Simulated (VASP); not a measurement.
Input of a VASP 6.6.1 run:

INCAR

```
SYSTEM = Ge
ALGO = Normal ; DIPOL = 0.5 0.5 0.500
EDIFF = 1E-6 ; EDIFFG = -0.01
ENCUT = 520 ; GGA = PE
IBRION = 2 ; IDIPOL = 3
ISIF = 2 ; ISMEAR = -1
KPAR = 4 ; LASPH = .True.
LCHARG = .False. ; LDIPOL = .True.
LREAL = .False. ; LWAVE = .False.
NELM = 60 ; NSW = 60
PREC = Accurate ; SIGMA = 0.02
```

The input KPOINTS:

```
k-points
0
Gamma
  6 6 1
  0 0 0
```

File POSCAR:

```
Ge
1.0
    4.0736070245      0.0000000000      0.0000000000
    0.0000000000      4.0736070245      0.0000000000
    0.0000000000      0.0000000000     26.0817000000
Ge
8
Direct
    0.0000000000      0.2500000000      0.3067291813
    0.5000000000      0.2500000000      0.3619494150
    0.5000000000      0.7500000000      0.4171696494
    0.0000000000      0.7500000000      0.4723898831
    0.0000000000      0.2500000000      0.5276101169
    0.5000000000      0.2500000000      0.5828303512
    0.5000000000      0.7500000000      0.6380505850
    0.0000000000      0.7500000000      0.6932708187
```

Potentials or basis: VASP PAW PBE potentials, release 64 (Ge_d).

Run with:

```sh
$ cat potpaw_PBE.64/Ge_d/POTCAR > POTCAR
$ mpirun -np 4 vasp_std > vasp.out
```

Problem. Predict the energy gained by relaxing.

Solution. 2.0 meV/atom.

Problem. What does it give for the band gap on the k mesh?

Solution. Zero (bands 56 and 57 overlap by 0.84 eV).

Forces on the atoms (eV/Å):
```
Ge   0.000  0.000 -0.007
Ge   0.000  0.000  0.008
Ge   0.000  0.000  0.002
Ge   0.000  0.000  0.005
Ge   0.000  0.000 -0.005
Ge   0.000  0.000 -0.002
Ge   0.000  0.000 -0.008
Ge   0.000  0.000  0.007
```

Time and hardware: the PBE relaxation behind this (8 atoms in its input) took 26 min of wall time on 4 MPI ranks of Intel Xeon Platinum 8488C (Sapphire Rapids). The host was shared with other jobs, which can slow a run.
